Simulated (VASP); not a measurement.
Here is a VASP 6.6.1 calculation.

The input INCAR:

```
PREC     = Accurate       # precision mode
ENCUT    = 500            # plane-wave cutoff, eV
EDIFF    = 1E-6           # SCF threshold, eV
ISMEAR   = 0              # smearing method
SIGMA    = 0.03           # smearing width, eV
LREAL    = False          # projectors in reciprocal space
LASPH    = True           # aspherical terms in the spheres
NELM     = 120            # most SCF steps
ALGO     = Normal         # electronic algorithm
ISIF     = 2              # what is computed and relaxed
LWAVE    = False          # write WAVECAR
LCHARG   = False          # write CHGCAR
GGA      = PS             # functional
NBANDS   = 11             # bands
GGA_COMPAT= False
```

File KPOINTS:

```
regular mesh
0
Gamma
  10 10 10
```

File POSCAR:

```
Sr
1.0
    0.0000000000      3.0423500000      2.9662912500
    3.0423500000      0.0000000000      2.9662912500
    3.0423500000      3.0423500000      0.0000000000
Sr
1
Direct
    0.0000000000      0.0000000000      0.0000000000
```

Potentials or basis: VASP PAW PBE potentials, release 64 (Sr_sv).

The run is started by

```bash
$ cat potpaw_PBE.64/Sr_sv/POTCAR > POTCAR
$ mpirun -np 1 vasp_std > vasp.out
```

(1) What does it give for the band gap on the k mesh?

(2) Predict the pressure.

## Answers

(1) zero (bands 5 and 6 overlap by 0.04 eV).

(2) -0.7 GPa.

Caveat: the cell differs from its parent crystal (strain +0.000 along x and y, -0.025 along z); the PAW data sets were made with another functional, which shifts forces and pressure a little.

Cost: the PBEsol single point behind this took 25 s of wall time on one MPI rank of Intel Xeon 8481C. The host was shared with other jobs, which can slow a run.
